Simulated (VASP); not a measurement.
# Te2Au (C2/m) in VASP: further runs

Runs on Te2Au. Level: LDA. Tasks: single point.

Program: VASP 6.6.1. These are calculated values, not measurements. Logs are shortened: lines on timing, memory, paths and dates and some standing lists are left out, and cuts for length are marked.

## (1) The cell of the first run

Symmetry: C2/m, No. 12, monoclinic system. Conventional cell: a = 7.195 Å, b = 4.415 Å, c = 5.070 Å, α = 90.00°, β = 90.04°, γ = 90.00°. Within 3.5 Å of Te (site symmetry m) lie 3 Au at 2.67 to 2.98 Å and 3 Te at 3.20 to 3.47 Å. Within 3.5 Å of Au (site symmetry 2/m) lie 6 Te at 2.67 to 2.98 Å.

## (2) Single point, LDA

Input file INCAR:

```
ALGO = Normal
EDIFF = 1E-6
ENCUT = 520
ISIF = 2
ISMEAR = -1
LASPH = True
LCHARG = True
LELF = True
LREAL = False
LVHAR = True
LWAVE = False
NBANDS = 18
NELM = 100
PREC = Accurate
SIGMA = 0.1
```

Input file KPOINTS:

```
k-points
0
Gamma
  7 7 5
```

Input file POSCAR:

```
Te2Au
1.0
    3.5973500000     -2.2073000000      0.0000000000
    3.5973500000      2.2073000000      0.0000000000
   -0.0033630000      0.0000000000      5.0702990000
Te Au
2 1
Direct
    0.6893500000      0.6893500000      0.2883300000
    0.3106500000      0.3106500000      0.7116700000
    0.0000000000      0.0000000000      0.0000000000
```

Potentials or basis: VASP PAW LDA potentials, release 64 (Te, Au).

Launch:

```bash
$ cat potpaw_LDA.64/Te/POTCAR potpaw_LDA.64/Au/POTCAR > POTCAR
$ mpirun -np 1 vasp_std > vasp.out
```

OUTCAR:

```text
EDIFF = 1E-6
   ENCUT = 520
   ISIF = 2
   ISMEAR = -1
   LASPH = True
   LREAL = False
   NELM = 100
   PREC = Accurate

 ion  position               nearest neighbor table
   1  0.689  0.689  0.288-   3 2.67   3 2.98   3 2.98   2 3.20   2 3.20   2 3.47
   2  0.311  0.311  0.712-   3 2.67   3 2.98   3 2.98   1 3.20   1 3.20   1 3.47
   3  0.000  0.000  0.000-   1 2.67   2 2.67   1 2.98   1 2.98   2 2.98   2 2.98

  LATTYP: Found a base centered monoclinic cell.
 ALAT       =     7.1947000000
 B/A-ratio  =     0.6135905597
 C/A-ratio  =     0.7047271068
 COS(beta)  =    -0.0006632743

  Lattice vectors:

 A1 = (   3.5973500000,  -2.2073000000,   0.0000000000)
 A2 = (   3.5973500000,   2.2073000000,   0.0000000000)
 A3 = (  -0.0033630000,   0.0000000000,   5.0702990000)

Analysis of symmetry for initial positions (statically):
=====================================================================
 Subroutine PRICEL returns:
 Original cell was already a primitive cell.

 Routine SETGRP: Setting up the symmetry group for a
 base centered monoclinic supercell.

 Subroutine GETGRP returns: Found  4 space group operations
 (whereof  4 operations were pure point group operations)
 out of a pool of  4 trial point group operations.

The static configuration has the point symmetry C_2h.

Analysis of symmetry for dynamics (positions and initial velocities):
=====================================================================
 Subroutine PRICEL returns:
 Original cell was already a primitive cell.

 Routine SETGRP: Setting up the symmetry group for a
 base centered monoclinic supercell.

 Subroutine GETGRP returns: Found  4 space group operations
 (whereof  4 operations were pure point group operations)
 out of a pool of  4 trial point group operations.

The dynamic configuration has the point symmetry C_2h.

 Subroutine INISYM returns: Found  4 space group operations
 (whereof  4 operations are pure point group operations),
 and found     1 'primitive' translations

----------------------------------------------------------------------------------------

                                     Primitive cell

  volume of cell :      80.5207

  direct lattice vectors                    reciprocal lattice vectors
     3.597350000 -2.207300000  0.000000000     0.138991202 -0.226521089  0.000092189
     3.597350000  2.207300000  0.000000000     0.138991202  0.226521089  0.000092189
    -0.003363000  0.000000000  5.070299000     0.000000000  0.000000000  0.197227027

  length of vectors
     4.220556872  4.220556872  5.070300115     0.265763742  0.265763742  0.197227027

  position of ions in fractional coordinates (direct lattice)
     0.689350000  0.689350000  0.288330000
     0.310650000  0.310650000  0.711670000
     0.000000000  0.000000000  0.000000000

  ion indices of the primitive-cell ions
   primitive index   ion index
                 1           1
                 2           2
                 3           3

----------------------------------------------------------------------------------------

 KPOINTS: k-points

Automatic generation of k-mesh.
 Grid dimensions read from file:
 generate k-points for:    7    7    5

 Generating k-lattice:

  Cartesian coordinates                     Fractional coordinates (reciprocal lattice)
     0.019855886 -0.032360156  0.000013170     0.142857143  0.000000000  0.000000000
     0.019855886  0.032360156  0.000013170     0.000000000  0.142857143  0.000000000
     0.000000000  0.000000000  0.039445405     0.000000000  0.000000000  0.200000000

  Length of vectors
     0.037966249  0.037966249  0.039445405

  Shift w.r.t. Gamma in fractional coordinates (k-lattice)
     0.000000000  0.000000000  0.000000000

 Subroutine IBZKPT returns following result:
 ===========================================

 Found     72 irreducible k-points:

 Following reciprocal coordinates:
            Coordinates               Weight
  0.000000  0.000000  0.000000      1.000000
  0.142857  0.000000  0.000000      4.000000
  0.285714 -0.000000  0.000000      4.000000
  0.428571  0.000000  0.000000      4.000000
  0.142857  0.142857  0.000000      2.000000
  0.285714  0.142857  0.000000      4.000000
[... 16 lines left out ...]
 -0.142857  0.000000  0.200000      4.000000
  0.142857  0.142857  0.200000      2.000000
 [... further k-points ...]
   k-points           NKPTS =     72   k-points in BZ     NKDIM =     72   number of bands    NBANDS=     18
   number of dos      NEDOS =    301   number of ions     NIONS =      3
   total plane-waves  NPLWV =  40960
   dimension x,y,z NGX =    32 NGY =   32 NGZ =   40
   dimension x,y,z NGXF=    64 NGYF=   64 NGZF=   80
   ions per type =               2   1
   NGX,Y,Z   is equivalent  to a cutoff of  12.60, 12.60, 13.12 a.u.
   NGXF,Y,Z  is equivalent  to a cutoff of  25.21, 25.21, 26.23 a.u.
 SYSTEM =  unknown system
   PREC   = accura    normal or accurate (medium, high low for compatibility)
   ISTART =      0    job   : 0-new  1-cont  2-samecut
   ICHARG =      2    charge: 1-file 2-atom 10-const
   ISPIN  =      1    spin polarized calculation?
   LNONCOLLINEAR =      F non collinear calculations
   LSORBIT =      F    spin-orbit coupling
   LASPH  =      T    aspherical Exc in radial PAW
   ENCUT  =  520.0 eV  38.22 Ry    6.18 a.u.   7.85  7.85  9.43*2*pi/ulx,y,z
   NELM   =    100;   NELMIN=  2; NELMDL= -5     # of ELM steps
   EDIFF  = 0.1E-05   stopping-criterion for ELM
   LREAL  =      F    real-space projection
   EDIFFG = 0.1E-04   stopping-criterion for IOM
   NSW    =      0    number of steps for IOM
   IBRION =     -1    ionic relax: 0-MD 1-quasi-New 2-CG
   NFREE  =      0    steps in history (QN), initial steepest desc. (CG)
   ISIF   =      2    stress and relaxation
   ISYM   =      2    0-nonsym 1-usesym 2-fastsym
   POTIM  = 0.5000    time-step for ionic-motion
   TEBEG  =    0.0;   TEEND  =   0.0 temperature during run
   PSTRESS=    0.0 pullay stress
   NELECT =      23.0000    total number of electrons
   NUPDOWN=      -1.0000    fix difference up-down
   EMIN   =  10.00;   EMAX   =-10.00  energy-range for DOS
   EFERMI =   0.00;   METHOD = LEGACY
   ISMEAR =    -1;   SIGMA  =   0.10  broadening in eV -4-tet -1-fermi 0-gaus
   EFERMI_NEDOS =   21; number of points for ismear=-14 and -15
   IALGO  =     38    algorithm
   IMIX   =      4    mixing-type and parameters
     AMIX     =   0.40;   BMIX     =  1.00
     AMIX_MAG =   1.60;   BMIX_MAG =  1.00
  volume/ion in A,a.u.               =      26.84       181.13
  Fermi-wavevector in a.u.,A,eV,Ry     =   1.078156  2.037419 15.815687  1.162420
  Thomas-Fermi vector in A             =   2.214087
   LORBIT       =      0    0 simple, 1 ext, 2 COOP (PROOUT), +10 PAW based schemes
   GGA     = CA    functional components
   LHFCALC =     F    Hartree Fock is set to
   AEXX    =    0.0000 exact exchange contribution
   IVDW    =     0    specifies the selected vdW correction
   LEPSILON=     F    determine dielectric tensor
   LRPA    =     F    only Hartree local field effects (RPA)
 non-spin polarized calculation
  energy-cutoff  :      520.00
  volume of cell :       80.52
 maximum number of plane-waves:      2185
   NGX = 15   NGY = 15   NGZ = 19

 number of electron      23.0000000 magnetization

 Free energy of the ion-electron system (eV)
  ---------------------------------------------------
  ext. energy  EPLUGINS =         0.00000000
  ---------------------------------------------------
  free energy    TOTEN  =       -12.26564269 eV

  energy without entropy =      -12.21596713  energy(sigma->0) =      -12.24080491

 E-fermi :   7.1662     XC(G=0): -10.3597

 val. band max:        7.1517815518   @ k =   0.0000   0.0000   0.0000
 cond. band min:       7.1814054695   @ k =  -0.2857  -0.2857   0.2000
 fundamental gap:      0.0296239177
 Fermi energy:         7.1661559009

 k-point     1 :       0.0000    0.0000    0.0000
  band No.  band energies     occupation
      1      -6.2074      2.00000
      2      -2.9181      2.00000
      3       0.9016      2.00000
      4       1.4852      2.00000
      5       1.5877      2.00000
      6       2.7222      2.00000
[... 10 lines left out ...]
     17      14.1009      0.00000
     18      15.6733      0.00000

 k-point     2 :       0.1429    0.0000    0.0000
  band No.  band energies     occupation
      1      -6.0385      2.00000
      2      -3.0716      2.00000
      3       1.0609      2.00000
      4       1.5756      2.00000
      5       1.7733      2.00000
      6       2.6849      2.00000
[... 10 lines left out ...]
     17      13.8451      0.00000
     18      14.5259      0.00000

 k-point     3 :       0.2857   -0.0000    0.0000
  band No.  band energies     occupation
      1      -5.5601      2.00000
      2      -3.4877      2.00000
      3       1.4504      2.00000
      4       1.7318      2.00000
      5       2.0543      2.00000
      6       2.5446      2.00000
[... 10 lines left out ...]
     17      13.4344      0.00000
     18      13.6578      0.00000

 k-point     4 :       0.4286    0.0000    0.0000
  band No.  band energies     occupation
      1      -4.8718      2.00000
      2      -4.1023      2.00000
      3       1.4549      2.00000
      4       1.7201      2.00000
      5       2.0036      2.00000
      6       2.8116      2.00000
[... 375 lines left out ...]
      4       1.7209      2.00000
      5       2.0868      2.00000
      6       2.6072      2.00000
[... 10 lines left out ...]
     17      13.2545      0.00000
     18      13.6474      0.00000

 k-point    23 :      -0.1429    0.0000    0.2000
  band No.  band energies     occupation
      1      -5.8372      2.00000
      2      -3.5663      2.00000
      3       1.4114      2.00000
      4       1.5415      2.00000
      5       1.9667      2.00000
      6       2.6629      2.00000
[... 10 lines left out ...]
     17      12.8741      0.00000
     18      13.0654      0.00000

 k-point    24 :       0.1429    0.1429    0.2000
  band No.  band energies     occupation
      1      -5.8660      2.00000
      2      -3.4308      2.00000
      3       1.0544      2.00000
      4       1.8049      2.00000
      5       2.0459      2.00000
      6       2.6065      2.00000
[... 10 lines left out ...]
     17      13.0151      0.00000
     18      14.0131      0.00000

 [... further k-points ...]

------------------------ aborting loop because EDIFF is reached ----------------------------------------

  FORCE on cell =-STRESS in cart. coord.  units (eV):
  Direction    XX          YY          ZZ          XY          YZ          ZX
  --------------------------------------------------------------------------------------
  -------------------------------------------------------------------------------------
  Total       -1.2500424     -3.0096727     -1.6819588      0.0000000      0.0000000     -0.4297043
  in kB      -24.8729725    -59.8855758    -33.4671186      0.0000000      0.0000000     -8.5501282
  external PRESSURE =     -39.4085556 kB  Pullay stress =       0.0000000 kB

 VOLUME and BASIS-vectors are now :
 -----------------------------------------------------------------------------
  energy-cutoff  :      520.00
  volume of cell :       80.52
      direct lattice vectors                 reciprocal lattice vectors
     3.597350000 -2.207300000  0.000000000     0.138991202 -0.226521089  0.000092189
     3.597350000  2.207300000  0.000000000     0.138991202  0.226521089  0.000092189
    -0.003363000  0.000000000  5.070299000     0.000000000  0.000000000  0.197227027

 POSITION                                       TOTAL-FORCE (eV/Angst)
 -----------------------------------------------------------------------------------
      4.95870      0.00000      1.46192        -0.083311      0.000000     -0.010933
      2.23264      0.00000      3.60838         0.083311      0.000000      0.010933
      0.00000      0.00000      0.00000         0.000000      0.000000      0.000000
 -----------------------------------------------------------------------------------
    total drift:                               -0.000000      0.000000      0.000000

  FREE ENERGIE OF THE ION-ELECTRON SYSTEM (eV)
  ---------------------------------------------------
  free  energy   TOTEN  =       -12.2656426887 eV

  energy  without entropy=      -12.2159671313  energy(sigma->0) =      -12.24080491
```

It took 53 s on 1 thread of Intel Xeon Platinum 8488C (Sapphire Rapids), shared host; peak memory 0.23 GiB.

What came out:

- Free energy: -12.2656 eV
- Pressure: -3.9 GPa
- Largest force: 0.084 eV/Å

Forces on the atoms (eV/Å):
```
Te  -0.083  0.000 -0.011
Te   0.083  0.000  0.011
Au   0.000  0.000  0.000
```

Caveat: spin-orbit coupling is left out, which moves the levels of the heavy elements.

(Continued in part 2 of 2.)
